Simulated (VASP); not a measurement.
# Al3BSb2 (R-3m) in VASP: notebook

Runs on Al3BSb2. Level: PBE. Tasks: single point.

Program: VASP 6.6.1. These are calculated values, not measurements. Logs are shortened: lines on timing, memory, paths and dates and some standing lists are left out, and cuts for length are marked.

**1. The cell of the first run**

It takes space group R-3m (No. 166, trigonal). The conventional cell has a = 5.821 Å, b = 5.821 Å, c = 11.447 Å, α = 90.00°, β = 90.00°, γ = 120.00°. Within 3.4 Å of Al (site symmetry 2/m) lie 2 B at 2.54 Å and 6 Sb at 2.87 to 3.27 Å and 4 Al at 2.91 Å. B (site symmetry -3m) has 6 Al at 2.54 Å and 6 Sb at 3.39 Å within 3.4 Å. Sb (site symmetry 3m) has 9 Al at 2.87 to 3.27 Å and 4 Sb at 2.98 to 3.46 Å and 3 B at 3.39 Å within 3.8 Å.

The cell was built from a structure type or drawn by symmetry, and may not be a known phase.

**2. Single point, PBE**

Contents of INCAR:

```
PREC = Accurate
ENCUT = 500
EDIFF = 1E-6
ISMEAR = 0
SIGMA = 0.2
LREAL = False
LASPH = True
NELM = 120
ALGO = Normal
ISIF = 2
LWAVE = False
LCHARG = True
GGA = PE
LELF = True
LVHAR = True
NBANDS = 20
GGA_COMPAT = False
```

Contents of KPOINTS:

```
regular mesh
0
Gamma
  4 4 4
```

Contents of POSCAR:

```
Al3BSb2
1.0
    2.9105108116      1.6803842020      3.8157239005
   -2.9105108116      1.6803842020      3.8157239005
    0.0000000000     -3.3607683996      3.8157239024
Al B Sb
3 1 2
Direct
    0.0000000000      0.5000000000      0.0000000000
    0.5000000000      0.0000000000      0.0000000000
    0.0000000000      0.0000000000      0.5000000000
    0.0000000000      0.0000000000      0.0000000000
    0.6301120503      0.6301120503      0.6301120503
    0.3698879497      0.3698879497      0.3698879497
```

Potentials or basis: VASP PAW PBE potentials, release 64 (Al, B, Sb).

On the command line:

```
cat potpaw_PBE.64/Al/POTCAR potpaw_PBE.64/B/POTCAR potpaw_PBE.64/Sb/POTCAR > POTCAR
mpirun -np 1 vasp_std > vasp.out
```

OUTCAR:

```text
PREC = Accurate
   ENCUT = 500
   EDIFF = 1E-6
   ISMEAR = 0
   LREAL = False
   LASPH = True
   NELM = 120
   ISIF = 2
   GGA = PE

 ion  position               nearest neighbor table
   1  0.000  0.500  0.000-   4 2.54   4 2.54   6 2.87   5 2.87   3 2.91   3 2.91   2 2.91   2 2.91
                             5 3.27   6 3.27   5 3.27   6 3.27
   2  0.500  0.000  0.000-   4 2.54   4 2.54   6 2.87   5 2.87   3 2.91   3 2.91   1 2.91   1 2.91
                             5 3.27   6 3.27   6 3.27   5 3.27
   3  0.000  0.000  0.500-   4 2.54   4 2.54   6 2.87   5 2.87   2 2.91   1 2.91   1 2.91   2 2.91
                             5 3.27   6 3.27   5 3.27   6 3.27
   4  0.000  0.000  0.000-   3 2.54   3 2.54   1 2.54   2 2.54   1 2.54   2 2.54
   5  0.630  0.630  0.630-   1 2.87   2 2.87   3 2.87   6 2.98   1 3.27   2 3.27   2 3.27   1 3.27
                             3 3.27   3 3.27   6 3.46   6 3.46   6 3.46
   6  0.370  0.370  0.370-   1 2.87   2 2.87   3 2.87   5 2.98   1 3.27   2 3.27   1 3.27   2 3.27
                             3 3.27   3 3.27   5 3.46   5 3.46   5 3.46

  LATTYP: Found a trigonal (rhomboedric) cell.
 ALAT       =     5.0847333397
 COS(alpha) =     0.3447122257

  Lattice vectors:

 A1 = (   2.9105108116,   1.6803842020,   3.8157239005)
 A2 = (  -2.9105108116,   1.6803842020,   3.8157239005)
 A3 = (   0.0000000000,  -3.3607683996,   3.8157239024)

Analysis of symmetry for initial positions (statically):
=====================================================================
 Subroutine PRICEL returns:
 Original cell was already a primitive cell.

 Routine SETGRP: Setting up the symmetry group for a
 trigonal (rhombohedral) supercell.

 Subroutine GETGRP returns: Found 12 space group operations
 (whereof 12 operations were pure point group operations)
 out of a pool of 12 trial point group operations.

The static configuration has the point symmetry D_3d.

Analysis of symmetry for dynamics (positions and initial velocities):
=====================================================================
 Subroutine PRICEL returns:
 Original cell was already a primitive cell.

 Routine SETGRP: Setting up the symmetry group for a
 trigonal (rhombohedral) supercell.

 Subroutine GETGRP returns: Found 12 space group operations
 (whereof 12 operations were pure point group operations)
 out of a pool of 12 trial point group operations.

The dynamic configuration has the point symmetry D_3d.

 Subroutine INISYM returns: Found 12 space group operations
[... 96 lines left out ...]
   NSW    =      0    number of steps for IOM
   IBRION =     -1    ionic relax: 0-MD 1-quasi-New 2-CG
   NFREE  =      0    steps in history (QN), initial steepest desc. (CG)
   ISIF   =      2    stress and relaxation
   ISYM   =      2    0-nonsym 1-usesym 2-fastsym
   POTIM  = 0.5000    time-step for ionic-motion
   TEBEG  =    0.0;   TEEND  =   0.0 temperature during run
   PSTRESS=    0.0 pullay stress
   NELECT =      22.0000    total number of electrons
   NUPDOWN=      -1.0000    fix difference up-down
   EMIN   =  10.00;   EMAX   =-10.00  energy-range for DOS
   EFERMI =   0.00;   METHOD = LEGACY
   ISMEAR =     0;   SIGMA  =   0.20  broadening in eV -4-tet -1-fermi 0-gaus
   EFERMI_NEDOS =   21; number of points for ismear=-14 and -15
   IALGO  =     38    algorithm
   IMIX   =      4    mixing-type and parameters
     AMIX     =   0.40;   BMIX     =  1.00
     AMIX_MAG =   1.60;   BMIX_MAG =  1.00
  volume/ion in A,a.u.               =      18.66       125.94
  Fermi-wavevector in a.u.,A,eV,Ry     =   0.951730  1.798509 12.324019  0.905790
  Thomas-Fermi vector in A             =   2.080227
   LORBIT       =      0    0 simple, 1 ext, 2 COOP (PROOUT), +10 PAW based schemes
   GGA     = PE    functional components
   LHFCALC =     F    Hartree Fock is set to
   AEXX    =    0.0000 exact exchange contribution
   IVDW    =     0    specifies the selected vdW correction
   LEPSILON=     F    determine dielectric tensor
   LRPA    =     F    only Hartree local field effects (RPA)
 non-spin polarized calculation
 Gauss-broadening in eV      SIGMA  =   0.20
  energy-cutoff  :      500.00
  volume of cell :      111.97
 maximum number of plane-waves:      2870
 NGX is ok and might be reduce to    40
   NGX = 19   NGY = 19   NGZ = 19

 number of electron      22.0000000 magnetization

 Free energy of the ion-electron system (eV)
  ---------------------------------------------------
  ext. energy  EPLUGINS =         0.00000000
  ---------------------------------------------------
  free energy    TOTEN  =       -23.02509609 eV

  energy without entropy =      -22.98298870  energy(sigma->0) =      -23.00404239

 E-fermi :   8.0172     XC(G=0): -10.3302

 val. band max:        8.0139813114   @ k =   0.2500   0.0000   0.0000
 cond. band min:       8.0242045119   @ k =   0.5000   0.5000   0.0000
 fundamental gap:      0.0102232005
 Fermi energy:         8.0172142841

 k-point     1 :       0.0000    0.0000    0.0000
  band No.  band energies     occupation
      1      -4.5144      2.00000
      2       0.1751      2.00000
      3       1.1879      2.00000
      4       4.0258      2.00000
      5       4.0258      2.00000
      6       4.0497      2.00000
[... 288 lines left out ...]
     19      14.7585      0.00000
     20      14.7585      0.00000

------------------------ aborting loop because EDIFF is reached ----------------------------------------

  FORCE on cell =-STRESS in cart. coord.  units (eV):
  Direction    XX          YY          ZZ          XY          YZ          ZX
  --------------------------------------------------------------------------------------
  -------------------------------------------------------------------------------------
  Total       -0.3961142     -0.3961142      0.1036231     -0.0000000      0.0000000     -0.0000000
  in kB       -5.6679372     -5.6679372      1.4827266     -0.0000000      0.0000000     -0.0000000
  external PRESSURE =      -3.2843826 kB  Pullay stress =       0.0000000 kB

 VOLUME and BASIS-vectors are now :
 -----------------------------------------------------------------------------
  energy-cutoff  :      500.00
  volume of cell :      111.97
      direct lattice vectors                 reciprocal lattice vectors
     2.910510812  1.680384202  3.815723901     0.171791150  0.099183667  0.087357823
    -2.910510812  1.680384202  3.815723901    -0.171791150  0.099183667  0.087357823
     0.000000000 -3.360768400  3.815723902     0.000000000 -0.198367334  0.087357823

 POSITION                                       TOTAL-FORCE (eV/Angst)
 -----------------------------------------------------------------------------------
     -1.45526      0.84019      1.90786        -0.000000     -0.000000     -0.000000
      1.45526      0.84019      1.90786        -0.000000     -0.000000     -0.000000
      0.00000     -1.68038      1.90786         0.000000     -0.000000      0.000000
      0.00000      0.00000      0.00000         0.000000     -0.000000     -0.000000
      0.00000      0.00000      7.21300         0.000000     -0.000000     -0.013356
      0.00000      0.00000      4.23417         0.000000      0.000000      0.013356
 -----------------------------------------------------------------------------------
    total drift:                               -0.000000      0.000000      0.000000

  FREE ENERGIE OF THE ION-ELECTRON SYSTEM (eV)
  ---------------------------------------------------
  free  energy   TOTEN  =       -23.0250960868 eV

  energy  without entropy=      -22.9829887000  energy(sigma->0) =      -23.00404239
```

It took 52 s on 1 thread of Intel Xeon 8259CL, shared host; peak memory 0.25 GiB.

What came out:

```
Free energy            : -23.0251 eV
Pressure               : -0.3 GPa
Largest force          : 0.013 eV/Å
Band gap on the k mesh : zero (bands 11 and 12 overlap by 2.39 eV)
```

Forces in eV/Å, atoms in the order of the input:
```
Al   0.000  0.000  0.000
Al   0.000  0.000  0.000
Al   0.000  0.000  0.000
B    0.000  0.000  0.000
Sb   0.000  0.000 -0.013
Sb   0.000  0.000  0.013
```

Levels at points of the mesh, in eV from the Fermi level:
| k point | band 7 | band 8 | band 9 | band 10 | band 11 | band 12 | band 13 | band 14 | band 15 | band 16 |
| --- | --- | --- | --- | --- | --- | --- | --- | --- | --- | --- |
| (0.00, 0.00, 0.00) | -3.97 | -3.51 | -3.29 | -2.36 | -1.21 | -0.50 | -0.50 | -0.41 | -0.41 | 2.70 |
| (0.50, 0.00, 0.00) | -3.38 | -3.36 | -2.27 | -2.25 | -0.74 | -0.60 | 1.65 | 2.70 | 3.01 | 3.58 |
| (0.50, 0.50, 0.00) | -1.61 | -1.54 | 0.01 | 0.19 | 0.20 | 0.53 | 1.62 | 1.83 | 2.21 | 2.83 |
| (0.50, 0.50, 0.50) | -4.60 | -4.60 | -1.41 | -0.72 | 1.79 | 1.79 | 2.07 | 2.07 | 3.65 | 3.65 |

Caveat: spin-orbit coupling is left out, which moves the levels of the heavy elements.

**3. Single point, PBE**

This run uses another cell than the first one, of 19.08 Å³/atom.

Contents of INCAR:

```
ALGO     = Normal         # electronic algorithm
EDIFF    = 1E-6           # SCF threshold, eV
ENCUT    = 500            # plane-wave cutoff, eV
GGA      = PE             # functional
GGA_COMPAT= F            
ISIF     = 2              # what is computed and relaxed
ISMEAR   = 0              # smearing method
LASPH    = T              # aspherical terms in the spheres
LCHARG   = F              # write CHGCAR
LREAL    = F              # projectors in reciprocal space
LWAVE    = F              # write WAVECAR
NBANDS   = 20             # bands
NELM     = 120            # most SCF steps
PREC     = Accurate       # precision mode
SIGMA    = 0.2            # smearing width, eV
```

Contents of KPOINTS:

```
k-points
0
Gamma
  4 4 4
```

Contents of POSCAR:

```
Al3BSb2
1.0
    2.4596745121      1.4200937395      5.4635597942
   -2.4596745121      1.4200937395      5.4635597942
    0.0000000000     -2.8401874856      5.4635597925
Al B Sb
3 1 2
Direct
    0.8639162913      0.8639162913      0.8639162913
    0.1360837087      0.1360837087      0.1360837087
    0.5000000000      0.5000000000      0.5000000000
    0.0000000000      0.0000000000      0.0000000000
    0.6840750694      0.6840750694      0.6840750694
    0.3159249306      0.3159249306      0.3159249306
```

Potentials or basis: VASP PAW PBE potentials, release 64 (Al, B, Sb).

On the command line:

```
cat potpaw_PBE.64/Al/POTCAR potpaw_PBE.64/B/POTCAR potpaw_PBE.64/Sb/POTCAR > POTCAR
mpirun -np 1 vasp_std > vasp.out
```

It took 69 s on 1 thread of Intel Xeon 8259CL, shared host; peak memory 0.32 GiB.

It converged, with:

| Quantity | Value |
| --- | --- |
| Free energy | -23.4380 eV |
| Pressure | -0.2 GPa |
| Largest force | 0.044 eV/Å |
| Band gap on the k mesh | zero (bands 11 and 12 overlap by 1.84 eV) |

Forces on the atoms (eV/Å):
```
Al   0.000  0.000  0.044
Al   0.000  0.000 -0.044
Al   0.000  0.000  0.000
B    0.000  0.000  0.000
Sb   0.000  0.000  0.032
Sb   0.000  0.000 -0.032
```

Stress tensor (GPa, compression positive):
```
-0.04  0.00  0.00
 0.00 -0.04  0.00
 0.00  0.00 -0.56
```

Levels at points of the mesh, in eV from the Fermi level:
```tsv
k point	band 9	band 10	band 11	band 12	band 13	band 14
(0.00, 0.00, 0.00)	-2.79	-1.82	-1.45	-0.44	-0.44	-0.28
(0.50, 0.00, 0.00)	-2.61	-2.26	1.07	1.08	2.23	2.96
(0.50, 0.50, 0.00)	-0.98	-0.56	-0.47	1.21	1.24	1.77
(0.50, 0.50, 0.50)	-1.59	-1.00	-0.43	0.01	0.01	0.59
```

Caveat: the k points lie up to 0.38 Å⁻¹ apart, too coarse for converged energies and pressures of a metal; spin-orbit coupling is left out, which moves the levels of the heavy elements.
